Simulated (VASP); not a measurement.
# GaSb in VASP: further runs

Runs on GaSb. Level: PBE+D3(BJ). Tasks: single point.

Everything below comes from runs of VASP 6.6.1. Logs are shortened: lines on timing, memory, paths and dates and some standing lists are left out, and cuts for length are marked.

### Step 1. The cell of the first run

The cell holds a slab with vacuum, 4 atoms: a = 4.349 Å, b = 4.349 Å, c = 18.910 Å, α = 90.00°, β = 90.00°, γ = 120.00°.

### Step 2. Single point, PBE+D3(BJ) (layers slid over each other)

INCAR

```
ALGO = Normal ; DIPOL = 0.5 0.5 0.386
EDIFF = 1E-6 ; ENCUT = 400
GGA = PE ; GGA_COMPAT = False
IDIPOL = 3 ; ISIF = 2
ISMEAR = 0 ; IVDW = 12
LASPH = True ; LCHARG = False
LDIPOL = True ; LREAL = False
LWAVE = False ; NBANDS = 26
NELM = 120 ; NELMDL = -8
PREC = Accurate ; SIGMA = 0.05
```

KPOINTS

```
k-points
0
Gamma
  6 6 1
```

POSCAR

```
GaSb
1.0
    4.3491655207      0.0000000000      0.0000000000
   -2.1745827604      3.7664878262      0.0000000000
    0.0000000000      0.0000000000     18.9102906451
Ga Sb
2 2
Direct
    0.3333333333      0.6666666667      0.2752546442
    0.2222222222      1.4444444444      0.5346449103
    0.6666666667      0.3333333333      0.2379656709
    0.5555555556      1.1111111111      0.4973559370
```

Potentials or basis: VASP PAW PBE potentials, release 64 (Ga_d, Sb).

Run with:

```
> cat potpaw_PBE.64/Ga_d/POTCAR potpaw_PBE.64/Sb/POTCAR > POTCAR
> mpirun -np 1 vasp_std > vasp.out
```

OUTCAR:

```text
EDIFF = 1E-6
   ENCUT = 400
   GGA = PE
   ISIF = 2
   ISMEAR = 0
   IVDW = 12
   LASPH = True
   LREAL = False
   NELM = 120
   NELMDL = -8
   PREC = Accurate
 IVDW          = 12

 ion  position               nearest neighbor table
   1  0.333  0.667  0.275-   3 2.61   3 2.61   3 2.61
   2  0.222  0.444  0.535-   4 2.61   4 2.61   4 2.61
   3  0.667  0.333  0.238-   1 2.61   1 2.61   1 2.61
   4  0.556  0.111  0.497-   2 2.61   2 2.61   2 2.61

  LATTYP: Found a hexagonal cell.
 ALAT       =     4.3491655207
 C/A-ratio  =     4.3480273526

  Lattice vectors:

 A1 = (   4.3491655207,   0.0000000000,   0.0000000000)
 A2 = (  -2.1745827604,   3.7664878262,   0.0000000000)
 A3 = (   0.0000000000,   0.0000000000,  18.9102906451)

Analysis of symmetry for initial positions (statically):
=====================================================================
 Subroutine PRICEL returns:
 Original cell was already a primitive cell.

 Routine SETGRP: Setting up the symmetry group for a
 hexagonal supercell.

 Subroutine GETGRP returns: Found  2 space group operations
 (whereof  2 operations were pure point group operations)
 out of a pool of 24 trial point group operations.

The static configuration has the point symmetry C_1h.

Analysis of symmetry for dynamics (positions and initial velocities):
=====================================================================
 Subroutine PRICEL returns:
 Original cell was already a primitive cell.

 Routine SETGRP: Setting up the symmetry group for a
 hexagonal supercell.

 Subroutine GETGRP returns: Found  2 space group operations
 (whereof  2 operations were pure point group operations)
 out of a pool of 24 trial point group operations.

The dynamic configuration has the point symmetry C_1h.

 Subroutine INISYM returns: Found  2 space group operations
 (whereof  2 operations are pure point group operations),
 and found     1 'primitive' translations

----------------------------------------------------------------------------------------

                                     Primitive cell

  volume of cell :     309.7710

  direct lattice vectors                    reciprocal lattice vectors
     4.349165521  0.000000000  0.000000000     0.229929166  0.132749666  0.000000000
    -2.174582760  3.766487826  0.000000000     0.000000000  0.265499332  0.000000000
     0.000000000  0.000000000 18.910290645     0.000000000  0.000000000  0.052881260

  length of vectors
     4.349165521  4.349165521 18.910290645     0.265499332  0.265499332  0.052881260

  position of ions in fractional coordinates (direct lattice)
     0.333333333  0.666666667  0.275254644
     0.222222222  0.444444444  0.534644910
     0.666666667  0.333333333  0.237965671
     0.555555556  0.111111111  0.497355937

  ion indices of the primitive-cell ions
   primitive index   ion index
                 1           1
                 2           2
                 3           3
                 4           4

----------------------------------------------------------------------------------------

 KPOINTS: k-points

Automatic generation of k-mesh.
 Grid dimensions read from file:
 generate k-points for:    6    6    1

 Generating k-lattice:

  Cartesian coordinates                     Fractional coordinates (reciprocal lattice)
     0.038321528  0.022124944  0.000000000     0.166666667 -0.000000000  0.000000000
     0.000000000  0.044249889  0.000000000     0.000000000  0.166666667  0.000000000
     0.000000000  0.000000000  0.052881260     0.000000000  0.000000000  1.000000000

  Length of vectors
     0.044249889  0.044249889  0.052881260

  Shift w.r.t. Gamma in fractional coordinates (k-lattice)
     0.000000000  0.000000000  0.000000000

 Subroutine IBZKPT returns following result:
 ===========================================

 Found     13 irreducible k-points:

 Following reciprocal coordinates:
            Coordinates               Weight
  0.000000  0.000000  0.000000      1.000000
  0.166667 -0.000000  0.000000      4.000000
  0.000000  0.166667  0.000000      2.000000
  0.333333 -0.000000  0.000000      4.000000
  0.000000  0.333333  0.000000      2.000000
  0.500000 -0.000000  0.000000      2.000000
  0.000000  0.500000  0.000000      1.000000
  0.166667  0.166667  0.000000      4.000000
 -0.333333  0.166667  0.000000      2.000000
  0.333333  0.166667  0.000000      4.000000
 -0.166667  0.500000  0.000000      4.000000
  0.500000  0.333333  0.000000      4.000000
  0.333333  0.333333  0.000000      2.000000
   k-points           NKPTS =     13   k-points in BZ     NKDIM =     13   number of bands    NBANDS=     26
   number of dos      NEDOS =    301   number of ions     NIONS =      4
   total plane-waves  NPLWV =  98784
   dimension x,y,z NGX =    28 NGY =   28 NGZ =  126
   dimension x,y,z NGXF=    56 NGYF=   56 NGZF=  252
   ions per type =               2   2
   NGX,Y,Z   is equivalent  to a cutoff of  10.70, 10.70, 11.08 a.u.
   NGXF,Y,Z  is equivalent  to a cutoff of  21.41, 21.41, 22.15 a.u.
 SYSTEM =  unknown system
   PREC   = accura    normal or accurate (medium, high low for compatibility)
   ISTART =      0    job   : 0-new  1-cont  2-samecut
   ICHARG =      2    charge: 1-file 2-atom 10-const
   ISPIN  =      1    spin polarized calculation?
   LNONCOLLINEAR =      F non collinear calculations
   LSORBIT =      F    spin-orbit coupling
   LASPH  =      T    aspherical Exc in radial PAW
   ENCUT  =  400.0 eV  29.40 Ry    5.42 a.u.   7.09  7.09 30.84*2*pi/ulx,y,z
   NELM   =    120;   NELMIN=  2; NELMDL= -8     # of ELM steps
   EDIFF  = 0.1E-05   stopping-criterion for ELM
   LREAL  =      F    real-space projection
   EDIFFG = 0.1E-04   stopping-criterion for IOM
   NSW    =      0    number of steps for IOM
   IBRION =     -1    ionic relax: 0-MD 1-quasi-New 2-CG
   NFREE  =      0    steps in history (QN), initial steepest desc. (CG)
   ISIF   =      2    stress and relaxation
   ISYM   =      2    0-nonsym 1-usesym 2-fastsym
   POTIM  = 0.5000    time-step for ionic-motion
   TEBEG  =    0.0;   TEEND  =   0.0 temperature during run
   PSTRESS=    0.0 pullay stress
   NELECT =      36.0000    total number of electrons
   NUPDOWN=      -1.0000    fix difference up-down
   EMIN   =  10.00;   EMAX   =-10.00  energy-range for DOS
   EFERMI =   0.00;   METHOD = LEGACY
   ISMEAR =     0;   SIGMA  =   0.05  broadening in eV -4-tet -1-fermi 0-gaus
   EFERMI_NEDOS =   21; number of points for ismear=-14 and -15
   IALGO  =     38    algorithm
   IMIX   =      4    mixing-type and parameters
     AMIX     =   0.40;   BMIX     =  1.00
     AMIX_MAG =   1.60;   BMIX_MAG =  1.00
  volume/ion in A,a.u.               =      77.44       522.61
  Fermi-wavevector in a.u.,A,eV,Ry     =   0.798906  1.509713  8.683919  0.638250
  Thomas-Fermi vector in A             =   1.905907
   LORBIT       =      0    0 simple, 1 ext, 2 COOP (PROOUT), +10 PAW based schemes
   GGA     = PE    functional components
   LHFCALC =     F    Hartree Fock is set to
   AEXX    =    0.0000 exact exchange contribution
   IVDW    =    12    specifies the selected vdW correction
   LEPSILON=     F    determine dielectric tensor
   LRPA    =     F    only Hartree local field effects (RPA)
 non-spin polarized calculation
 Gauss-broadening in eV      SIGMA  =   0.05
  energy-cutoff  :      400.00
  volume of cell :      309.77
 maximum number of plane-waves:      5661
   NGX = 15   NGY = 15   NGZ = 61

 number of electron      35.9999992 magnetization

 dipolmoment           0.000000      0.000000     -0.090458 electrons x Angstroem

 Free energy of the ion-electron system (eV)
  ---------------------------------------------------
  ext. energy  EPLUGINS =         0.00000000
  ---------------------------------------------------
  free energy    TOTEN  =       -13.17218926 eV

  energy without entropy =      -13.17218925  energy(sigma->0) =      -13.17218925

 E-fermi :  -1.0363     XC(G=0):  -4.2877

 val. band max:       -1.2262172677   @ k =   0.3333   0.3333   0.0000
 cond. band min:      -0.8507679584   @ k =   0.0000   0.0000   0.0000
 fundamental gap:      0.3754493093
 Fermi energy:        -1.0362561586

 k-point     1 :       0.0000    0.0000    0.0000
  band No.  band energies     occupation
      1     -16.3432      2.00000
      2     -16.2886      2.00000
      3     -16.2885      2.00000
      4     -16.2257      2.00000
      5     -16.2248      2.00000
      6     -15.8507      2.00000
[... 18 lines left out ...]
     25       2.9430      0.00000
     26       2.9507      0.00000

 k-point     2 :       0.1667   -0.0000    0.0000
  band No.  band energies     occupation
      1     -16.3388      2.00000
      2     -16.2925      2.00000
      3     -16.2887      2.00000
      4     -16.2280      2.00000
      5     -16.2208      2.00000
      6     -15.8463      2.00000
[... 18 lines left out ...]
     25       3.3262      0.00000
     26       3.3746      0.00000

 k-point     3 :       0.0000    0.1667    0.0000
  band No.  band energies     occupation
      1     -16.3389      2.00000
      2     -16.2926      2.00000
      3     -16.2887      2.00000
      4     -16.2272      2.00000
      5     -16.2215      2.00000
      6     -15.8463      2.00000
[... 253 lines left out ...]
 k-point    12 :       0.5000    0.3333    0.0000
  band No.  band energies     occupation
      1     -16.3227      2.00000
      2     -16.3058      2.00000
      3     -16.2903      2.00000
      4     -16.2347      2.00000
      5     -16.2091      2.00000
      6     -15.8305      2.00000
[... 18 lines left out ...]
     25       4.3096      0.00000
     26       4.9511      0.00000

 k-point    13 :       0.3333    0.3333    0.0000
  band No.  band energies     occupation
      1     -16.3160      2.00000
      2     -16.3110      2.00000
      3     -16.2915      2.00000
      4     -16.2348      2.00000
      5     -16.2084      2.00000
      6     -15.8236      2.00000
[... 18 lines left out ...]
     25       4.6277      0.00000
     26       4.9243      0.00000

------------------------ aborting loop because EDIFF is reached ----------------------------------------

 vacuum level on the upper side and lower side of the slab       (xc-potential included)        -0.494         0.442

 Edisp (eV)   -0.72044

 E8    (eV) :    -0.3451

  FORCE on cell =-STRESS in cart. coord.  units (eV):
  Direction    XX          YY          ZZ          XY          YZ          ZX
  --------------------------------------------------------------------------------------
  -------------------------------------------------------------------------------------
  Total      -0.15930    -0.17281    -0.53944     0.00000    -0.16279     0.00000
  in kB      -0.82393    -0.89377    -2.79005     0.00000    -0.84199     0.00000
  external pressure =       -1.50 kB  Pullay stress =        0.00 kB

 VOLUME and BASIS-vectors are now :
 -----------------------------------------------------------------------------
  energy-cutoff  :      400.00
  volume of cell :      309.77
      direct lattice vectors                 reciprocal lattice vectors
     4.349165521  0.000000000  0.000000000     0.229929166  0.132749666  0.000000000
    -2.174582760  3.766487826  0.000000000     0.000000000  0.265499332  0.000000000
     0.000000000  0.000000000 18.910290645     0.000000000  0.000000000  0.052881260

 POSITION                                       TOTAL-FORCE (eV/Angst)
 -----------------------------------------------------------------------------------
     -0.00000      2.51099      5.20515         0.000000     -0.000059      0.101478
     -0.00000      1.67399     10.11029        -0.000000      0.021833      0.018849
      2.17458      1.25550      4.50000        -0.000000      0.036415      0.000828
      2.17458      0.41850      9.40515         0.000000     -0.058189     -0.121155
 -----------------------------------------------------------------------------------
    total drift:                               -0.000001     -0.000011     -0.001592

  FREE ENERGIE OF THE ION-ELECTRON SYSTEM (eV)
  ---------------------------------------------------
  free  energy   TOTEN  =       -13.8926261004 eV

  energy  without entropy=      -13.8926260987  energy(sigma->0) =      -13.89262610

 vacuum level on the upper side and lower side of the slab         2.878         3.874
```

Run time: 2 min. Hardware: 1 thread of Intel Xeon (Emerald Rapids), shared host; peak memory 0.32 GiB.

What came out:

- Free energy: -13.8926 eV
- Largest force: 0.134 eV/Å
- Band gap on the k mesh: 0.38 eV (least direct gap 0.41 eV)
- Dispersion energy per atom: -0.180 eV

Forces in eV/Å, atoms in the order of the input:
```
Ga   0.000  0.000  0.101
Ga   0.000  0.022  0.019
Sb   0.000  0.036  0.001
Sb   0.000 -0.058 -0.121
```

Caveat: the cell differs from its parent crystal (layers slid over each other); semilocal functionals underestimate gaps, and a narrow one can read as zero; spin-orbit coupling is left out, which moves the levels of the heavy elements.

### Step 3. Single point, PBE+D3(BJ) (layers slid over each other)

INCAR

```
SYSTEM = GaSb
  PREC = Accurate
  ENCUT = 400
  EDIFF = 1E-6
  ISMEAR = 0
  SIGMA = 0.05
  LREAL = .False.
  LASPH = .True.
  NELM = 120
  ALGO = Normal
  ISIF = 2
  LWAVE = .False.
  LCHARG = .False.
  LDIPOL = .True.
  IDIPOL = 3
  DIPOL = 0.5 0.5 0.386
  GGA = PE
  IVDW = 12
  NBANDS = 26
  GGA_COMPAT = .False.
  NELMDL = -8
```

KPOINTS

```
regular mesh
0
Gamma
  6 6 1
  0 0 0
```

POSCAR

```
GaSb
1.0
    4.3491655207      0.0000000000      0.0000000000
   -2.1745827604      3.7664878262      0.0000000000
    0.0000000000      0.0000000000     18.9102906451
Ga Sb
2 2
Direct
    0.3333333333      0.6666666667      0.2752546442
    0.2222222222      1.1111111111      0.5346449103
    0.6666666667      0.3333333333      0.2379656709
    0.5555555556      0.7777777778      0.4973559370
```

Potentials or basis: VASP PAW PBE potentials, release 64 (Ga_d, Sb).

Run with:

```
> cat potpaw_PBE.64/Ga_d/POTCAR potpaw_PBE.64/Sb/POTCAR > POTCAR
> mpirun -np 1 vasp_std > vasp.out
```

Run time: 2.2 min. Hardware: 1 thread of Intel Xeon (Emerald Rapids), shared host; peak memory 0.32 GiB.

Results (log left out):

```
Free energy                : -13.9283 eV
Largest force              : 0.179 eV/Å
Band gap on the k mesh     : 0.31 eV
Dispersion energy per atom : -0.180 eV
```

Forces on the atoms (eV/Å):
```
Ga   0.013  0.007  0.161
Ga   0.011  0.006 -0.006
Sb   0.011  0.007  0.019
Sb  -0.035 -0.020 -0.175
```

Levels at points of the mesh, in eV from the valence-band top:
| k point | band 15 | band 16 | band 17 | band 18 | band 19 | band 20 | band 21 | band 22 |
| --- | --- | --- | --- | --- | --- | --- | --- | --- |
| (0.00, 0.00, 0.00) | -0.62 | -0.62 | 0.00 | 0.00 | 0.31 | 0.92 | 2.21 | 3.56 |
| (0.50, 0.00, 0.00) | -1.96 | -1.34 | -1.34 | -0.51 | 0.67 | 1.28 | 1.68 | 2.31 |
| (0.00, 0.50, 0.00) | -1.96 | -1.35 | -1.25 | -0.63 | 0.65 | 1.35 | 1.68 | 2.35 |

Caveat: the cell differs from its parent crystal (layers slid over each other); semilocal functionals underestimate gaps, and a narrow one can read as zero; spin-orbit coupling is left out, which moves the levels of the heavy elements.

### Step 4. Single point, PBE+D3(BJ) (layers slid over each other)

INCAR is that of step 3.

KPOINTS is that of step 3.

POSCAR

```
GaSb
1.0
    4.3491655207      0.0000000000      0.0000000000
   -2.1745827604      3.7664878262      0.0000000000
    0.0000000000      0.0000000000     18.9102906451
Ga Sb
2 2
Direct
    0.3333333333      0.6666666667      0.2752546442
    0.8888888889      1.4444444444      0.5346449103
    0.6666666667      0.3333333333      0.2379656709
    1.2222222222      1.1111111111      0.4973559370
```

Run with:

```
> cat potpaw_PBE.64/Ga_d/POTCAR potpaw_PBE.64/Sb/POTCAR > POTCAR
> mpirun -np 1 vasp_std > vasp.out
```

Wall time 83 s (1 thread of Intel Xeon 8481C, shared host); peak memory 0.32 GiB.

The run converged. Its results:

| Item | Value |
| --- | --- |
| Free energy | -13.9006 eV |
| Largest force | 0.123 eV/Å |
| Band gap on the k mesh | 0.47 eV |
| Dispersion energy per atom | -0.180 eV |

Forces in eV/Å, atoms in the order of the input:
```
Ga  -0.011 -0.006  0.104
Ga   0.006  0.003  0.000
Sb   0.017  0.010  0.018
Sb  -0.013 -0.007 -0.122
```

Levels at points of the mesh, in eV from the valence-band top:
| k point | band 14 | band 15 | band 16 | band 17 | band 18 | band 19 | band 20 | band 21 | band 22 | band 23 |
| --- | --- | --- | --- | --- | --- | --- | --- | --- | --- | --- |
| (0.00, 0.00, 0.00) | -2.40 | -0.45 | -0.45 | 0.00 | 0.00 | 0.47 | 0.93 | 2.38 | 3.60 | 3.76 |
| (0.50, 0.00, 0.00) | -5.74 | -1.79 | -1.34 | -1.07 | -0.62 | 0.81 | 1.30 | 1.87 | 2.37 | 5.09 |
| (0.00, 0.50, 0.00) | -5.73 | -1.79 | -1.34 | -1.11 | -0.52 | 0.69 | 1.37 | 1.85 | 2.36 | 5.03 |

Caveat: the cell differs from its parent crystal (layers slid over each other); semilocal functionals underestimate gaps, and a narrow one can read as zero; spin-orbit coupling is left out, which moves the levels of the heavy elements.

### Step 5. The runs side by side

```csv
cell,gap on the mesh (eV),largest force (eV/Å)
"as given, atomic positions A",0.38,0.13
"as given, atomic positions B",0.31,0.18
"as given, atomic positions C",0.47,0.12
```

Alike in all rows: task single point; level PBE+D3(BJ); potentials or basis VASP PAW PBE potentials, release 64 (Ga_d, Sb); no spin polarisation; k mesh 6 × 6 × 1; cutoff (eV) 400; smearing gaussian 0.05 eV.

Caveats: semilocal functionals underestimate gaps, and a narrow one can read as zero; spin-orbit coupling is left out, which moves the levels of the heavy elements.

Absolute energies hang on the potentials; compare differences alone.
